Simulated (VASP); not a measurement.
Input of a VASP 6.6.1 run:

POSCAR

```
AlAs
1.0
    0.0000000000      2.8389251756      2.8389251756
    2.8389251756      0.0000000000      2.8389251756
    2.8389251756      2.8389251756      0.0000000000
Al As
1 1
Direct
    0.0000000000      0.0000000000      0.0000000000
    0.2500000000      0.2500000000      0.2500000000
```

INCAR.step1

```
SYSTEM = AlAs
PREC = Accurate
ENCUT = 500
EDIFF = 1E-8
ISMEAR = 0
SIGMA = 0.01
LREAL = .FALSE.
LASPH = .TRUE.
NELM = 100
ALGO = Normal
LWAVE = .TRUE.
LCHARG = .FALSE.
METAGGA = R2SCAN
LMIXTAU = .TRUE.
```

File INCAR.step2:

```
SYSTEM = AlAs
PREC = Accurate
ENCUT = 500
EDIFF = 1E-8
ISMEAR = 0
SIGMA = 0.01
LREAL = .FALSE.
LASPH = .TRUE.
NELM = 1
ALGO = Exact
LWAVE = .TRUE.
LCHARG = .FALSE.
METAGGA = R2SCAN
LMIXTAU = .TRUE.
NBANDS = 123
LOPTICS = .TRUE.
ISTART = 1
```

The input INCAR.step3:

```
SYSTEM = AlAs
PREC = Accurate
ENCUT = 500
EDIFF = 1E-8
ISMEAR = 0
SIGMA = 0.01
LREAL = .FALSE.
LASPH = .TRUE.
ALGO = EVGW0
LWAVE = .FALSE.
LCHARG = .FALSE.
METAGGA = R2SCAN
LMIXTAU = .TRUE.
NELMGW = 1
NBANDS = 123
ENCUTGW = 60
NOMEGA = 48
PRECFOCK = Fast
ISTART = 1
NBANDSGW = 12
```

File KPOINTS:

```
regular mesh
0
G
  2 2 2
  0 0 0
```

Potentials or basis: VASP PAW PBE potentials, release 64 (Al_GW, As_GW).

Launch:

```bash
$ cat potpaw_PBE.64/Al_GW/POTCAR potpaw_PBE.64/As_GW/POTCAR > POTCAR
$ cp INCAR.step1 INCAR
$ mpirun -np 1 vasp_std > vasp.out
$ cp INCAR.step2 INCAR
$ mpirun -np 1 vasp_std > vasp.out
$ cp INCAR.step3 INCAR
$ mpirun -np 1 vasp_std > vasp.out
```

(1) Predict the quasiparticle gap.

(2) What does it give for the least direct quasiparticle gap?

(3) Estimate the band gap on the k mesh, mean-field level.

## Answers

(1) 1.61 eV.

(2) 3.01 eV.

(3) 1.62 eV, indirect (least direct gap 2.60 eV).

Caveat: the k points lie up to 0.96 Å⁻¹ apart; bands, screening cutoff and mesh are small and nothing is extrapolated, so the quasiparticle values aren't converged.

Cost: the VASP run behind this (2 atoms in its input) took 32 s (wall time) on one MPI rank of Intel Xeon 6975P-C (Granite Rapids). The host was shared with other jobs.
